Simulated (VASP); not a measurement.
# NbAgSe2O7 (Cmcm) in VASP: electric field gradients with PBE

Aim: the electric field gradients of NbAgSe2O7 with PBE.

Everything below comes from runs of VASP 6.6.1. Logs are shortened: lines on timing, memory, paths and dates and some standing lists are left out, and cuts for length are marked.

## 1. The cell of the first run

Symmetry: Cmcm, No. 63, orthorhombic system. Conventional cell: a = 10.813 Å, b = 7.792 Å, c = 7.363 Å, α = 90.00°, β = 90.00°, γ = 90.00°. Nb (site symmetry 2/m) has 6 O at 1.94 to 2.00 Å within 2.6 Å. Within 3.2 Å of Ag (site symmetry 2/m) lie 8 O at 2.44 to 2.97 Å. Within 2.2 Å of Se (site symmetry m) lie 3 O at 1.69 to 1.77 Å. O (site symmetry m) has 1 Se at 1.69 Å within 2.2 Å. O (site symmetry 1) has 1 Se at 1.77 Å and 1 Nb at 2.00 Å within 2.4 Å. Within 2.6 Å of O (site symmetry m2m) lie 2 Nb at 1.94 Å.

## 2. Electric field gradients, PBE

Contents of INCAR:

```
SYSTEM = NbAgSe2O7
  PREC = Accurate
  ENCUT = 520
  EDIFF = 1E-8
  ISMEAR = -1
  SIGMA = 0.02
  LREAL = Auto
  LASPH = .TRUE.
  NELM = 60
  ALGO = Normal
  ISIF = 2
  LWAVE = .FALSE.
  LCHARG = .FALSE.
  GGA = PE
  LEFG = .TRUE.
  NBANDS = 95
```

Contents of KPOINTS:

```
regular mesh
0
G
  4 4 3
  0 0 0
```

Contents of POSCAR:

```
NbAgSe2O7
1.0
    5.4065000000     -3.8960000000      0.0000000000
    5.4065000000      3.8960000000      0.0000000000
    0.0000000000      0.0000000000      7.3630000000
Nb Ag Se O
2 2 4 14
Direct
    0.0000000000      0.0000000000      0.5000000000
    0.0000000000      0.0000000000      0.0000000000
    0.5000000000      0.5000000000      0.0000000000
    0.5000000000      0.5000000000      0.5000000000
    0.5240530100      0.0533963506      0.2500000000
    0.4759469900      0.9466036494      0.7500000000
    0.0533963506      0.5240530100      0.7500000000
    0.9466036494      0.4759469900      0.2500000000
    0.3939070772      0.3152791572      0.2500000000
    0.6060929228      0.6847208428      0.7500000000
    0.3152791572      0.3939070772      0.7500000000
    0.6847208428      0.6060929228      0.2500000000
    0.6976266676      0.0398343613      0.4352599855
    0.3023733324      0.9601656387      0.9352599855
    0.0398343613      0.6976266676      0.5647400145
    0.9601656387      0.3023733324      0.0647400145
    0.3023733324      0.9601656387      0.5647400145
    0.6976266676      0.0398343613      0.0647400145
    0.9601656387      0.3023733324      0.4352599855
    0.0398343613      0.6976266676      0.9352599855
    0.9201964471      0.0798035529      0.7500000000
    0.0798035529      0.9201964471      0.2500000000
```

Potentials or basis: VASP PAW PBE potentials, release 64 (Nb_sv, Ag, Se, O).

Run with:

```bash
> cat potpaw_PBE.64/Nb_sv/POTCAR potpaw_PBE.64/Ag/POTCAR potpaw_PBE.64/Se/POTCAR potpaw_PBE.64/O/POTCAR > POTCAR
> mpirun -np 1 vasp_std > vasp.out
```

OUTCAR:

```text
SYSTEM = NbAgSe2O7
   PREC = Accurate
   ENCUT = 520
   EDIFF = 1E-8
   ISMEAR = -1
   LREAL = Auto
   LASPH = .TRUE.
   NELM = 60
   ISIF = 2
   GGA = PE

 ion  position               nearest neighbor table
   1  0.000  0.000  0.500-  21 1.94  22 1.94  17 2.00  19 2.00  13 2.00  15 2.00
   2  0.000  0.000  0.000-  21 1.94  22 1.94  18 2.00  20 2.00  14 2.00  16 2.00
   3  0.500  0.500  0.000-   9 2.44  10 2.44  11 2.44  12 2.44
   4  0.500  0.500  0.500-   9 2.44  10 2.44  11 2.44  12 2.44
   5  0.524  0.053  0.250-   9 1.69  13 1.77  18 1.77
   6  0.476  0.947  0.750-  10 1.69  14 1.77  17 1.77
   7  0.053  0.524  0.750-  11 1.69  15 1.77  20 1.77
   8  0.947  0.476  0.250-  12 1.69  16 1.77  19 1.77
   9  0.394  0.315  0.250-   5 1.69   4 2.44   3 2.44
  10  0.606  0.685  0.750-   6 1.69   4 2.44   3 2.44
  11  0.315  0.394  0.750-   7 1.69   4 2.44   3 2.44
  12  0.685  0.606  0.250-   8 1.69   4 2.44   3 2.44
  13  0.698  0.040  0.435-   5 1.77   1 2.00
  14  0.302  0.960  0.935-   6 1.77   2 2.00
  15  0.040  0.698  0.565-   7 1.77   1 2.00
  16  0.960  0.302  0.065-   8 1.77   2 2.00
  17  0.302  0.960  0.565-   6 1.77   1 2.00
  18  0.698  0.040  0.065-   5 1.77   2 2.00
  19  0.960  0.302  0.435-   8 1.77   1 2.00
  20  0.040  0.698  0.935-   7 1.77   2 2.00
  21  0.920  0.080  0.750-   1 1.94   2 1.94
  22  0.080  0.920  0.250-   1 1.94   2 1.94

  LATTYP: Found a base centered orthorhombic cell.
 ALAT       =     7.7920000000
 B/A-ratio  =     1.3877053388
 C/A-ratio  =     0.9449435318

  Lattice vectors:

 A1 = (  -5.4065000000,  -3.8960000000,   0.0000000000)
 A2 = (   5.4065000000,  -3.8960000000,   0.0000000000)
 A3 = (   0.0000000000,   0.0000000000,   7.3630000000)

Analysis of symmetry for initial positions (statically):
=====================================================================
 Subroutine PRICEL returns:
 Original cell was already a primitive cell.

 Routine SETGRP: Setting up the symmetry group for a
 base centered orthorhombic supercell.

 Subroutine GETGRP returns: Found  8 space group operations
 (whereof  4 operations were pure point group operations)
 out of a pool of  8 trial point group operations.

The static configuration has the point symmetry C_2h.
 The point group associated with its full space group is D_2h.

Analysis of symmetry for dynamics (positions and initial velocities):
=====================================================================
 Subroutine PRICEL returns:
 Original cell was already a primitive cell.

 Routine SETGRP: Setting up the symmetry group for a
 base centered orthorhombic supercell.

 Subroutine GETGRP returns: Found  8 space group operations
 (whereof  4 operations were pure point group operations)
 out of a pool of  8 trial point group operations.

The dynamic configuration has the point symmetry C_2h.
 The point group associated with its full space group is D_2h.

 Subroutine INISYM returns: Found  8 space group operations
 (whereof  4 operations are pure point group operations),
 and found     1 'primitive' translations

----------------------------------------------------------------------------------------

                                     Primitive cell

  volume of cell :     310.1844

  direct lattice vectors                    reciprocal lattice vectors
     5.406500000 -3.896000000  0.000000000     0.092481273 -0.128336756  0.000000000
     5.406500000  3.896000000  0.000000000     0.092481273  0.128336756  0.000000000
     0.000000000  0.000000000  7.363000000     0.000000000  0.000000000  0.135814206

  length of vectors
     6.664012174  6.664012174  7.363000000     0.158186942  0.158186942  0.135814206

  position of ions in fractional coordinates (direct lattice)
     0.000000000  0.000000000  0.500000000
     0.000000000  0.000000000  0.000000000
     0.500000000  0.500000000  0.000000000
     0.500000000  0.500000000  0.500000000
[... 108 lines left out ...]
   IBRION =     -1    ionic relax: 0-MD 1-quasi-New 2-CG
   NFREE  =      0    steps in history (QN), initial steepest desc. (CG)
   ISIF   =      2    stress and relaxation
   ISYM   =      2    0-nonsym 1-usesym 2-fastsym
   POTIM  = 0.5000    time-step for ionic-motion
   TEBEG  =    0.0;   TEEND  =   0.0 temperature during run
   PSTRESS=    0.0 pullay stress
   NELECT =     156.0000    total number of electrons
   NUPDOWN=      -1.0000    fix difference up-down
   EMIN   =  10.00;   EMAX   =-10.00  energy-range for DOS
   EFERMI =   0.00;   METHOD = LEGACY
   ISMEAR =    -1;   SIGMA  =   0.02  broadening in eV -4-tet -1-fermi 0-gaus
   EFERMI_NEDOS =   21; number of points for ismear=-14 and -15
   IALGO  =     38    algorithm
   IMIX   =      4    mixing-type and parameters
     AMIX     =   0.40;   BMIX     =  1.00
     AMIX_MAG =   1.60;   BMIX_MAG =  1.00
  volume/ion in A,a.u.               =      14.10        95.15
  Fermi-wavevector in a.u.,A,eV,Ry     =   1.301896  2.460227 23.060975  1.694934
  Thomas-Fermi vector in A             =   2.433000
   LORBIT       =      0    0 simple, 1 ext, 2 COOP (PROOUT), +10 PAW based schemes
   GGA     = PE    functional components
   LHFCALC =     F    Hartree Fock is set to
   AEXX    =    0.0000 exact exchange contribution
   IVDW    =     0    specifies the selected vdW correction
   LEPSILON=     F    determine dielectric tensor
   LRPA    =     F    only Hartree local field effects (RPA)
 non-spin polarized calculation
  energy-cutoff  :      520.00
  volume of cell :      310.18
 maximum number of plane-waves:      8389
 NGX is ok and might be reduce to    50

 number of electron     156.0000006 magnetization

 Free energy of the ion-electron system (eV)
  ---------------------------------------------------
  ext. energy  EPLUGINS =         0.00000000
  ---------------------------------------------------
  free energy    TOTEN  =      -137.67011061 eV

  energy without entropy =     -137.67011061  energy(sigma->0) =     -137.67011061

 E-fermi :   4.0663     XC(G=0): -10.0311

 val. band max:        3.5397021905   @ k =   0.5000   0.0000   0.0000
 cond. band min:       5.0857826807   @ k =   0.5000   0.0000   0.0000
 fundamental gap:      1.5460804902
 Fermi energy:         4.0663280962

 k-point     1 :       0.0000    0.0000    0.0000
  band No.  band energies     occupation
      1     -52.6673      2.00000
      2     -52.6601      2.00000
      3     -28.9385      2.00000
      4     -28.8155      2.00000
      5     -28.8119      2.00000
      6     -28.8118      2.00000
[... 1291 lines left out ...]
     89       7.6495      0.00000
     90       7.7250      0.00000
 [bands above 90 left out]

------------------------ aborting loop because EDIFF is reached ----------------------------------------

  FORCE on cell =-STRESS in cart. coord.  units (eV):
  Direction    XX          YY          ZZ          XY          YZ          ZX
  --------------------------------------------------------------------------------------
  -------------------------------------------------------------------------------------
  Total        5.2969362      6.1113288      3.7781768      0.0000000      0.0000000      0.0000000
  in kB       27.3599545     31.5664892     19.5151958      0.0000000      0.0000000      0.0000000
  external PRESSURE =      26.1472132 kB  Pullay stress =       0.0000000 kB

 VOLUME and BASIS-vectors are now :
 -----------------------------------------------------------------------------
  energy-cutoff  :      520.00
  volume of cell :      310.18
      direct lattice vectors                 reciprocal lattice vectors
     5.406500000 -3.896000000  0.000000000     0.092481273 -0.128336756  0.000000000
     5.406500000  3.896000000  0.000000000     0.092481273  0.128336756  0.000000000
     0.000000000  0.000000000  7.363000000     0.000000000  0.000000000  0.135814206

 POSITION                                       TOTAL-FORCE (eV/Angst)
 -----------------------------------------------------------------------------------
      0.00000      0.00000      3.68150        -0.000000      0.000000     -0.000000
      0.00000      0.00000      0.00000        -0.000000      0.000000     -0.000000
      5.40650      0.00000      0.00000        -0.000000      0.000000     -0.000000
      5.40650      0.00000      3.68150        -0.000000      0.000000     -0.000000
      3.12198     -1.83368      1.84075        -0.248982     -0.098679     -0.000000
      7.69102      1.83368      5.52225         0.248982      0.098679     -0.000000
[... 14 lines left out ...]
      5.40650     -3.27417      5.52225        -0.000000     -0.017212     -0.000000
      5.40650      3.27417      1.84075        -0.000000      0.017212     -0.000000
 -----------------------------------------------------------------------------------
    total drift:                               -0.000000     -0.000000     -0.000000

  FREE ENERGIE OF THE ION-ELECTRON SYSTEM (eV)
  ---------------------------------------------------
  free  energy   TOTEN  =      -137.6701106078 eV

  energy  without entropy=     -137.6701106078  energy(sigma->0) =     -137.67011061

 Electric field gradients (V/A^2)
---------------------------------------------------------------------
 ion       V_xx      V_yy      V_zz      V_xy      V_xz      V_yz
---------------------------------------------------------------------
   1      56.944    56.365  -113.309    -0.000     0.000   -25.119
   2      56.944    56.365  -113.309     0.000    -0.000    25.119
   3     -44.382    90.799   -46.418    -0.000    -0.000    47.260
   4     -44.382    90.799   -46.418    -0.000     0.000   -47.260
   5    -299.683    59.470   240.213  -127.285     0.000    -0.000
   6    -299.683    59.470   240.213  -127.285    -0.000     0.000
[... 14 lines left out ...]
  21       7.192     7.219   -14.412    -0.000     0.000     0.000
  22       7.192     7.219   -14.412     0.000     0.000    -0.000
---------------------------------------------------------------------

 Electric field gradients after diagonalization (V/A^2)
 (convention: |V_zz| > |V_xx| > |V_yy|)
----------------------------------------------------------------------
 ion       V_xx      V_yy      V_zz     asymmetry (V_yy - V_xx)/ V_zz
----------------------------------------------------------------------
   1      60.005    56.944  -116.949       0.026
   2      60.005    56.944  -116.949       0.026
   3     -61.120   -44.382   105.502       0.159
   4     -61.120   -44.382   105.502       0.159
   5     240.213   100.005  -340.218       0.412
   6     240.213   100.005  -340.218       0.412
[... 14 lines left out ...]
  21       7.219     7.192   -14.412       0.002
  22       7.219     7.192   -14.412       0.002
----------------------------------------------------------------------

           NMR quadrupolar parameters

 Cq : quadrupolar parameter    Cq=e*Q*V_zz/h
 eta: asymmetry parameters     (V_yy - V_xx)/ V_zz
 Q  : nuclear electric quadrupole moment in mb (millibarn)
----------------------------------------------------------------------
 ion       Cq(MHz)       eta       Q (mb)
----------------------------------------------------------------------
   1      -0.283       0.026       1.000
   2      -0.283       0.026       1.000
   3       0.255       0.159       1.000
   4       0.255       0.159       1.000
   5      -0.823       0.412       1.000
   6      -0.823       0.412       1.000
[... 14 lines left out ...]
  21      -0.035       0.002       1.000
  22      -0.035       0.002       1.000
----------------------------------------------------------------------
```

Wall time 15 min (1 thread of Intel Xeon Platinum 8259CL at 2.50GHz (Skylake/Cascade Lake), shared host); peak memory 0.51 GiB.

What came out:

| Quantity | Value |
| --- | --- |
| Free energy | -137.6701 eV |
| Pressure | 2.6 GPa |
| Largest force | 0.268 eV/Å |
| Band gap on the k mesh | 1.55 eV |
| Largest electric field gradient by atom | Nb -116.9; Ag +105.5; Se -340.2; O +126.5, +125.1, -14.4 (each value once) V/Å² |

Forces in eV/Å, atoms in the order of the input:
```
Nb   0.000  0.000  0.000
Nb   0.000  0.000  0.000
Ag   0.000  0.000  0.000
Ag   0.000  0.000  0.000
Se  -0.249 -0.099  0.000
Se   0.249  0.099  0.000
Se  -0.249  0.099  0.000
Se   0.249 -0.099  0.000
O    0.112  0.210  0.000
O   -0.112 -0.210  0.000
O    0.112 -0.210  0.000
O   -0.112  0.210  0.000
O    0.088 -0.054  0.096
O   -0.088  0.054  0.096
O    0.088  0.054 -0.096
O   -0.088 -0.054 -0.096
O   -0.088  0.054 -0.096
O    0.088 -0.054 -0.096
O   -0.088 -0.054  0.096
O    0.088  0.054  0.096
O    0.000 -0.017  0.000
O    0.000  0.017  0.000
```

Stress tensor (GPa, compression positive):
```
2.74 0.00 0.00
0.00 3.16 0.00
0.00 0.00 1.95
```

Levels at points of the mesh, in eV from the valence-band top:
```csv
k point,band 76,band 77,band 78,band 79,band 80,band 81
"(0.00, 0.00, 0.00)",-0.86,-0.26,-0.11,1.71,1.83,2.22
"(0.50, 0.00, 0.00)",-0.79,-0.15,0.00,1.55,1.77,2.17
"(0.50, 0.50, 0.00)",-1.02,-0.14,-0.09,1.59,1.61,1.73
```

Electric field gradients, principal values (V/Å²):
```tsv
atom	least	middle	greatest (by size)
1 Nb	56.944	60.005	-116.949
2 Nb	56.944	60.005	-116.949
3 Ag	-44.382	-61.120	105.502
4 Ag	-44.382	-61.120	105.502
5 Se	100.005	240.213	-340.218
6 Se	100.005	240.213	-340.218
7 Se	100.005	240.213	-340.218
8 Se	100.005	240.213	-340.218
9 O	-49.328	-77.123	126.452
10 O	-49.328	-77.123	126.452
11 O	-49.328	-77.123	126.452
12 O	-49.328	-77.123	126.452
13 O	-54.001	-71.113	125.114
14 O	-54.001	-71.113	125.114
15 O	-54.001	-71.113	125.114
16 O	-54.001	-71.113	125.114
17 O	-54.001	-71.113	125.114
18 O	-54.001	-71.113	125.114
19 O	-54.001	-71.113	125.114
20 O	-54.001	-71.113	125.114
21 O	7.192	7.219	-14.412
22 O	7.192	7.219	-14.412
```

Caveat: without QUAD_EFG the Cq values of the log hold for a quadrupole moment of 1 mb, not for the nuclei.
